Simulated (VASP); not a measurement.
Wanted: the native input for a VASP 6.6.1 run.

- Task: relaxation of the atoms
- Functional: PBEsol
- Potentials or basis: VASP PAW PBE potentials, release 64 (Al, As)
- Cutoff: 450 eV
- k mesh: 8 × 8 × 8
- Occupations: gaussian, width 0.02 eV
- Spin: no spin polarisation
- Dipole correction: no
- Further INCAR settings: ALGO = Normal; EDIFF = 1e-07; IBRION = 2; EDIFFG = -0.002; NSW = 60

The structure of AlAs lies in POSCAR:

```
AlAs
1.0
   -0.0145753980      2.8235014293      2.8511002038
    2.8235014293     -0.0145753980      2.8511002038
    2.8089260313      2.8089260313      0.0000000000
Al As
1 1
Direct
   -0.0008162055     -0.0008162055      0.0008162055
    0.2508162055      0.2508162055      0.2491837945
```

This cell differs from its parent crystal: strained cell.

These files were run (other wordings do the same):

INCAR

```
PREC = Accurate ; ENCUT = 450
EDIFF = 1E-7 ; ISMEAR = 0
SIGMA = 0.02 ; LREAL = F
LASPH = T ; NELM = 120
ALGO = Normal ; ISIF = 2
LWAVE = F ; LCHARG = F
GGA = PS ; IBRION = 2
NSW = 60 ; EDIFFG = -0.002
GGA_COMPAT = F ; NELMIN = 4
```

KPOINTS

```
regular mesh
0
Gamma
  8 8 8
```

Potentials or basis: VASP PAW PBE potentials, release 64 (Al, As).

Command:

```bash
$ cat potpaw_PBE.64/Al/POTCAR potpaw_PBE.64/As/POTCAR > POTCAR
$ mpirun -np 1 vasp_std > vasp.out
```

Results of the run:

The energy gained by relaxing is 0.0 meV/atom. The ionic steps are 2 and the pressure after relaxing is 0.6 GPa. The band gap on the k mesh is 1.25 eV (least direct gap 1.89 eV).

Caveat: the cell differs from its parent crystal (strained cell); the PAW data sets were made with another functional, which shifts forces and pressure a little.

Wall time 42 s on 1 thread of Oxide Virtual Turin-like Processor, with other jobs on the host, peak memory 0.14 GiB.
